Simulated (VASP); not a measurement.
A run of VASP 6.6.1 is set up as follows.

Contents of INCAR:

```
SYSTEM = AgCl
ALGO = Normal ; EDIFF = 1E-7
EDIFFG = -0.005 ; ENCUT = 500
GGA = CA ; GGA_COMPAT = .FALSE.
IBRION = 2 ; ISIF = 3
ISMEAR = 0 ; LASPH = .TRUE.
LCHARG = .FALSE. ; LREAL = .FALSE.
LWAVE = .FALSE. ; NELM = 120
NELMIN = 4 ; NSW = 100
PREC = Accurate ; SIGMA = 0.02
```

KPOINTS

```
k-points
0
G
  8 8 8
  0 0 0
```

POSCAR

```
AgCl
1.0
    0.0000000000      2.7731500000      2.7731500000
    2.7731500000      0.0000000000      2.7731500000
    2.7731500000      2.7731500000      0.0000000000
Ag Cl
1 1
Direct
    0.5000000000      0.5000000000      0.5000000000
    0.0000000000      0.0000000000      0.0000000000
```

Potentials or basis: VASP PAW LDA potentials, release 64 (Ag, Cl).

The run is started by

```sh
$ cat potpaw_LDA.64/Ag/POTCAR potpaw_LDA.64/Cl/POTCAR > POTCAR
$ mpirun -np 1 vasp_std > vasp.out
```

Problem. Predict the space group after relaxing (to 0.1 Å).

Solution. Fm-3m (No. 225).

Problem. Predict the relaxed volume.

Solution. 19.19 Å³/atom.

Final structure:
```
Ag Cl
1.0
     0.00000    2.67730    2.67730
     2.67730    0.00000    2.67730
     2.67730    2.67730    0.00000
Ag Cl
1 1
Direct
  0.50000 0.50000 0.50000
  0.00000 0.00000 0.00000
```

 Zero-point motion and thermal expansion aren't in these numbers.

Run time: the LDA cell relaxation behind this (2 atoms in its input) needed 42 s of wall time on one MPI rank of Intel Xeon 8259CL. The host was shared with other jobs.
